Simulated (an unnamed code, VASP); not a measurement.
Ca2Sn2N: VASP beside the unnamed code

```
Ca Sn N
1.0
     1.80000    1.03923    9.70000
    -1.80000    1.03923    9.70000
     0.00000   -2.07846    9.70000
Ca Sn N
2 2 1
Direct
  0.71000 0.71000 0.71000
  0.29000 0.29000 0.29000
  0.87800 0.87800 0.87800
  0.12200 0.12200 0.12200
  0.00000 0.00000 0.00000
```

Alike in both runs: task relaxation of cell and atoms; functional PBE; k mesh 5 × 5 × 5; occupations gaussian, width 0.2 eV; no spin polarisation.

|  | VASP | unnamed code |
| --- | --- | --- |
| version | VASP 6.6.1 | unnamed code |
| potentials or method | VASP PAW PBE potentials, release 64 (Ca_sv, Sn_d, N) | scalar-relativistic, plane waves, PAW |
| plane-wave cutoff (eV) | 600 | 420 |
| valence electrons in the cell | 53 | 53 |

The unnamed code gave:

* gap on the k mesh at the Fermi level, each at its own relaxed structure (eV): none
* relaxed volume (Å³/atom): 23.68
* relaxed length of the cell vector where the two differ most in proportion (Å): 10.796

Question: What did VASP give for the same quantities?

Answer: gap on the k mesh at the Fermi level, each at its own relaxed structure (eV): none; relaxed volume (Å³/atom): 23.60; relaxed length of the cell vector where the two differ most in proportion (Å): 10.887.

A gap of «none» marks a metal or a gap that the smearing closes.

The k mesh is coarse, so the values compare programs but aren't converged.

Time and hardware:

|  | VASP | unnamed code |
| --- | --- | --- |
| wall time | not given | 8.6 s |
| run on | 1 core | 1 thread |
| processor | virtual AMD Turin | AMD EPYC 9R45 (Zen 5) |
| launch command | `mpirun -np 1 vasp_std > vasp.out` | `dft run input.yaml --threads 1 --pin off --max-ram 2560MiB --backend cpu --events-out ev --progress --plain --runs-dir out` |

Each time is that of a single run on a shared host, so it is rough. The unnamed code's time covers its whole relaxation, of 6 steps. The unnamed code was a development build.
